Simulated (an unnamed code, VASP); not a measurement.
**One calculation of HfO3, two programs**

The input INCAR:

```
ALGO = Normal
EDIFF = 1E-6
ENCUT = 600
GGA = PE
GGA_COMPAT = False
ISIF = 2
ISMEAR = 0
LASPH = True
LCHARG = False
LREAL = False
LWAVE = False
NBANDS = 38
NELM = 120
PREC = Accurate
SIGMA = 0.1
```

The input KPOINTS:

```
k-points
0
Gamma
  4 6 4
```

File POSCAR:

```
HfO3
1.0
    4.1533105377      0.0000000000      0.0000000000
    0.0000000000      2.9114240734      0.0000000000
   -0.9755338829      0.0000000000      7.3531827878
Hf O
2 6
Direct
    0.2855848500      0.7500000000      0.6513595400
    0.7144151500      0.2500000000      0.3486404600
    0.8757290400      0.7500000000      0.1781847800
    0.1242709600      0.2500000000      0.8218152200
    0.2377023600      0.2500000000      0.4480989900
    0.7622976400      0.7500000000      0.5519010100
    0.5271572200      0.2500000000      0.8219514500
    0.4728427800      0.7500000000      0.1780485500
```

Input for the unnamed code:

```yaml
crystal:
  lattice:
    - [4.1533105377, 0.0, 0.0]
    - [0.0, 2.9114240734, 0.0]
    - [-0.9755338829, 0.0, 7.3531827878]
  atoms:
    - { symbol: Hf, position: [0.28558485, 0.75, 0.65135954] }
    - { symbol: Hf, position: [0.71441515, 0.25, 0.34864046] }
    - { symbol: O, position: [0.87572904, 0.75, 0.17818478] }
    - { symbol: O, position: [0.12427096, 0.25, 0.82181522] }
    - { symbol: O, position: [0.23770236, 0.25, 0.44809899] }
    - { symbol: O, position: [0.76229764, 0.75, 0.55190101] }
    - { symbol: O, position: [0.52715722, 0.25, 0.82195145] }
    - { symbol: O, position: [0.47284278, 0.75, 0.17804855] }
basis:
  ecutwfc: 420
kpoints:
  mp_grid: { grid: [4, 6, 4] }
hamiltonian:
  xc: pbe
scf:
  occupations: { method: gaussian, width: 0.1 }
output:
  forces: true
  stress: true
  eigenvalues: true
```

Alike in both runs: task single point; functional PBE; k mesh 4 × 6 × 4; occupations gaussian, width 0.1 eV; no spin polarisation.

```csv
,VASP,unnamed code
version,VASP 6.6.1,unnamed code
potentials or method,"VASP PAW PBE potentials, release 64 (Hf_pv, O)","scalar-relativistic, plane waves, PAW"
plane-wave cutoff (eV),600,420
valence electrons in the cell,56,88
```

|  | VASP | unnamed code | unnamed code less VASP |
| --- | --- | --- | --- |
| gap on the k mesh at the Fermi level (eV) | 1.99 | 2.00 | +0.009 |
| least direct gap on the mesh (eV) | 2.05 | 2.04 | -0.013 |
| pressure (GPa) | 14.0 | 16.8 | +2.75 |
| traceless stress, the component that is largest in VASP (GPa) | 26.86 | 27.23 | +0.374 |
| rms of the force components (eV/Å) | 0.997 | 0.998 | +0.0016 |

Atom by atom the forces differ by 0.073 eV/Å (rms over components). The functional is the same, so the differences come from potentials, cutoffs and numerics. VASP's potentials hold 56 valence electrons a cell and the unnamed code's 88, so a difference there can come from the potentials and not from the codes.

Neither program's run includes spin-orbit coupling.

How long it took:

- unnamed code: 2.2 s of wall time on 4 threads of an AMD EPYC 7R43 (Zen 3), started by `dft run input.yaml --threads 4 --pin off --max-ram 12288MiB --backend cpu --events-out ev --progress --plain --runs-dir out`.

Each run was timed once on a shared host, so it is rough. A time includes anything else that the run computed. The unnamed code was a development build.
